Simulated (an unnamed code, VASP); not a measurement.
Two plane-wave programs on Cu

INCAR

```
SYSTEM = Cu
PREC     = Accurate       ! precision mode
ENCUT    = 520            ! plane-wave cutoff, eV
EDIFF    = 1E-7           ! SCF threshold, eV
ISMEAR   = -1             ! smearing method
SIGMA    = 0.1            ! smearing width, eV
LREAL    = .FALSE.        ! projectors in reciprocal space
LASPH    = .TRUE.         ! aspherical terms in the spheres
NELM     = 100            ! most SCF steps
ALGO     = Normal         ! electronic algorithm
ISIF     = 2              ! what is computed and relaxed
LWAVE    = .FALSE.        ! write WAVECAR
LCHARG   = .TRUE.         ! write CHGCAR
LDIPOL   = .TRUE.       
IDIPOL   = 3            
DIPOL    = 0.5 0.5 0.500
GGA      = PS             ! functional
LELF     = .TRUE.         ! ELF
LVHAR    = .TRUE.       
LVACPOTAV= .TRUE.       
NBANDS   = 30             ! bands
```

The input KPOINTS:

```
Automatic mesh
0
G
  14 10 1
  0 0 0
```

POSCAR

```
Cu
1.0
    2.5198192003      0.0000000000      0.0000000000
    0.0000000000      3.5635624878      0.0000000000
    0.0000000000      0.0000000000     19.7797000000
Cu
4
Direct
    0.2500000000      0.2500000000      0.4044543446
    0.7500000000      0.7500000000      0.4681514479
    0.2500000000      0.2500000000      0.5318485517
    0.7500000000      0.7500000000      0.5955456554
```

Input for the unnamed code:

```yaml
crystal:
  lattice:
    - [2.5198192003, 0.0, 0.0]
    - [0.0, 3.5635624878, 0.0]
    - [0.0, 0.0, 19.7797]
  atoms:
    - { symbol: Cu, position: [0.25, 0.25, 0.4044543446] }
    - { symbol: Cu, position: [0.75, 0.75, 0.4681514479] }
    - { symbol: Cu, position: [0.25, 0.25, 0.5318485517] }
    - { symbol: Cu, position: [0.75, 0.75, 0.5955456554] }
kpoints:
  mp_grid: { grid: [14, 10, 1] }
scf:
  occupations: { method: fermi_dirac, width: 0.1 }
hamiltonian:
  xc: pbesol
  pseudopotentials: { kind: paw }
output:
  forces: true
  stress: true
  eigenvalues: true
  populations: true
efield:
  axis: 3
  amplitude: 0
  dipole_correction: true
```

Alike in both runs: task single point; functional PBEsol; k mesh 14 × 10 × 1; occupations fermi-dirac, width 0.1 eV; no spin polarisation.

|  | VASP | unnamed code |
| --- | --- | --- |
| version | VASP 6.6.1 | unnamed code |
| potentials or method | VASP PAW PBE potentials, release 64 (Cu) | PAW with the unnamed code's default frozen-core files, scalar-relativistic |
| plane-wave cutoff (eV) | 520 | 420 |
| valence electrons in the cell | 44 | 76 |

```csv
,VASP,unnamed code,unnamed code less VASP
rms of the force components (eV/Å),0.240,0.251,+0.0115
```

VASP's potentials were made for PBE, not for PBEsol. Atom by atom the forces differ by 0.015 eV/Å (rms over components). VASP's potentials hold 44 valence electrons a cell and the unnamed code's 76, so a difference there can come from the potentials and not from the codes.

Cost of the runs:

- unnamed code: 21 s of wall time on 1 thread of an Intel Xeon 6975P-C (Granite Rapids), started by `dft run input.yaml --threads 1 --pin off --max-ram 3584MiB --backend cpu --events-out ev --progress --plain --runs-dir out`.

Each run was timed once on a host shared with other jobs, which can slow it. A time includes anything else that the run computed. The unnamed code was a development build. These times show the scale of the cost.
